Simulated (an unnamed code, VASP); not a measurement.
**Ba2RuN2 in VASP and in the unnamed code**

File INCAR:

```
  ALGO = Normal
  EDIFF = 1E-6
  ENCUT = 700
  GGA = PE
  GGA_COMPAT = F
  ISIF = 2
  ISMEAR = -1
  LASPH = T
  LCHARG = F
  LREAL = F
  LWAVE = F
  NBANDS = 31
  NELM = 120
  PREC = Accurate
  SIGMA = 0.02
```

The input KPOINTS:

```
k-points
0
Gamma
  8 8 8
```

POSCAR

```
Ba2RuN2
1.0
   -2.0294069220      2.0294069220      6.5378294921
    2.0294069220     -2.0294069220      6.5378294921
    2.1379670130      2.1379670130     -6.5378294921
Ba Ru N
2 1 2
Direct
    0.1388900952      0.1388900952      0.0000000000
    0.8611099048      0.8611099048      0.0000000000
    0.5000000000      0.5000000000      0.0000000000
    0.6382534879      0.6382534879      0.0000000000
    0.3617465121      0.3617465121      0.0000000000
```

Input for the unnamed code:

```yaml
crystal:
  lattice:
    - [-2.029406922, 2.029406922, 6.5378294921]
    - [2.029406922, -2.029406922, 6.5378294921]
    - [2.137967013, 2.137967013, -6.5378294921]
  atoms:
    - { symbol: Ba, position: [0.1388900952, 0.1388900952, 0.0] }
    - { symbol: Ba, position: [0.8611099048, 0.8611099048, 0.0] }
    - { symbol: Ru, position: [0.5, 0.5, 0.0] }
    - { symbol: "N", position: [0.6382534879, 0.6382534879, 0.0] }
    - { symbol: "N", position: [0.3617465121, 0.3617465121, 0.0] }
kpoints:
  mp_grid: { grid: [8, 8, 8] }
  band_path:
    path:
      - [0.0, 0.0, 0.0]
      - [0.0, 0.0, 0.5]
      - [0.25, 0.25, 0.25]
      - [0.0, 0.5, 0.0]
      - [0.5, 0.5, -0.5]
      - [0.2753943897, 0.7246056103, -0.2753943897]
      - [-0.2753943897, 0.2753943897, 0.2753943897]
      - [-0.0507887794, 0.0507887794, 0.5]
      - [0.5, 0.5, -0.0507887794]
      - [0.341146, 0.341146, 0.158854]
      - [0.180257, 0.221924, 0.29891]
    npoints: 1
hamiltonian:
  xc: pbe
scf:
  occupations: { method: fermi_dirac, width: 0.02 }
  n_extra_bands: 5
output:
  forces: true
  stress: true
  eigenvalues: true
```

Change from the starting cell: shear_xy strain +5.2%.

Alike in both runs: task single point; functional PBE; k mesh 8 × 8 × 8; occupations fermi-dirac, width 0.02 eV; no spin polarisation.

|  | VASP | unnamed code |
| --- | --- | --- |
| version | VASP 6.6.1 | unnamed code |
| potentials or method | VASP PAW PBE potentials, release 64 (Ba_sv, Ru_sv, N) | plane waves, PAW |
| plane-wave cutoff (eV) | 700 | 420 |
| valence electrons in the cell | 46 | 46 |

```csv
,VASP,unnamed code,unnamed code less VASP
pressure (GPa),1.8,1.1,-0.71
"traceless stress, the component that is largest in VASP (GPa)",-2.25,-1.96,+0.287
rms of the force components (eV/Å),0.043,0.082,+0.0388
```

Atom by atom the forces differ by 0.042 eV/Å (rms over components).

Spin-orbit coupling is off throughout.

How long it took:

|  | VASP | unnamed code |
| --- | --- | --- |
| wall time | not given | 6.3 s |
| run on | 1 core | 4 threads |
| processor | Intel Xeon Platinum 8488C (Sapphire Rapids) | Arm Neoverse V1 |
| launch command | `mpirun -np 1 vasp_std > vasp.out` | `dft run input.yaml --threads 4 --pin off --max-ram 4608MiB --backend cpu --events-out ev --progress --plain --runs-dir out` |

Each time is that of a single run on a host shared with other jobs, which can slow it. A time includes anything else that the run computed. The unnamed code was a development build.
